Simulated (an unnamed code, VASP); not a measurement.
# Two plane-wave programs on PbS

```
Pb S
1.0
     0.00000    3.11777    2.98723
     3.11777    0.00000    2.98723
     3.11777    3.11777    0.00000
Pb S
1 1
Direct
  0.00000 0.00000 0.00000
  0.50000 0.50000 0.50000
```

Change from the starting cell: biaxial_xy strain +4.4%.

Alike in both runs: task single point; functional HSE06; k mesh 6 × 6 × 6; no spin polarisation.

|  | VASP | unnamed code |
| --- | --- | --- |
| version | VASP 6.6.1 | unnamed code |
| potentials or method | VASP PAW PBE potentials, release 64 (Pb_d, S) | plane waves, PAW |
| plane-wave cutoff (eV) | 520 | 420 |
| occupations | gaussian, width 0.01 eV | fixed |
| valence electrons in the cell | 20 | 20 |

The unnamed code gave:

| Quantity | Value |
| --- | --- |
| gap on the k mesh at the Fermi level (eV) | 1.14 |
| pressure (GPa) | -4.0 |
| traceless stress, the component that is largest in VASP (GPa) | 2.31 |

Question: Which values does VASP return?

Answer: gap on the k mesh at the Fermi level (eV): 1.15; pressure (GPa): -4.1; traceless stress, the component that is largest in VASP (GPa): 2.31.

The unnamed code's warnings: stress exchange threshold loose, stress scf threshold loose.

Neither program's run includes spin-orbit coupling.

Time and hardware:

- unnamed code: 48 s of wall time on 4 threads (processor not recorded), started by `dft run input.yaml --threads 4 --pin off --max-ram 3686MiB --backend cpu --events-out ev --progress --plain --runs-dir out`.

Each time is that of a single run on a shared host, so it is rough. A time includes anything else that the run computed. The unnamed code was a development build.
